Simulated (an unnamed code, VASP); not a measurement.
Two plane-wave programs on Sn

INCAR

```
  PREC = Accurate
  ENCUT = 520
  EDIFF = 1E-7
  ISMEAR = 0
  SIGMA = 0.15
  LREAL = False
  LASPH = True
  NELM = 80
  ALGO = Fast
  ISIF = 2
  LWAVE = False
  LCHARG = True
  GGA = CA
  LELF = True
  LVHAR = True
  NBANDS = 13
```

File KPOINTS:

```
regular mesh
0
Gamma
  20 20 20
```

POSCAR

```
Sn
1.0
   -1.7265390000      1.7755470000      2.3968005500
    1.7265390000     -1.7755470000      2.3968005500
    1.7265390000      1.7755470000     -2.3968005500
Sn
1
Direct
    0.0000000000      0.0000000000      0.0000000000
```

Input for the unnamed code:

```yaml
crystal:
  lattice:
    - [-1.726539, 1.775547, 2.39680055]
    - [1.726539, -1.775547, 2.39680055]
    - [1.726539, 1.775547, -2.39680055]
  atoms:
    - { symbol: Sn, position: [0.0, 0.0, 0.0] }
basis:
  ecutwfc: 420
kpoints:
  mp_grid: { grid: [20, 20, 20] }
hamiltonian:
  xc: lda
scf:
  occupations: { method: gaussian, width: 0.15 }
output:
  forces: true
  stress: true
  eigenvalues: true
```

Change from the starting cell: strain +0.000 along x and y, +0.025 along z.

Alike in both runs: task single point; functional LDA; k mesh 20 × 20 × 20; occupations gaussian, width 0.15 eV; no spin polarisation.

|  | VASP | unnamed code |
| --- | --- | --- |
| version | VASP 6.6.1 | unnamed code |
| potentials or method | VASP PAW LDA potentials, release 64 (Sn_d) | scalar-relativistic, plane waves, PAW |
| plane-wave cutoff (eV) | 520 | 420 |
| valence electrons in the cell | 14 | 14 |

VASP gave:

* gap on the k mesh at the Fermi level (eV): none
* pressure (GPa): -5.5
* traceless stress, the component that is largest in VASP (GPa): 0.25

Task: Which values does the unnamed code return?

Result: gap on the k mesh at the Fermi level (eV): none; pressure (GPa): -5.5; traceless stress, the component that is largest in VASP (GPa): 0.24.

LDA's correlation is that of Perdew and Zunger in VASP and of Perdew and Wang (1992) in the unnamed code. A gap of «none» marks a metal or a gap that the smearing closes.

Cost of the runs:

- unnamed code: 9.4 s of wall time on 1 thread of an Intel Xeon 6975P-C (Granite Rapids), started by `dft run input.yaml --threads 1 --pin off --max-ram 2560MiB --backend cpu --events-out ev --progress --plain --runs-dir out`.

Each time is that of a single run on a shared host, so it is rough. A run may also have computed things that aren't shown. The unnamed code was a development build.
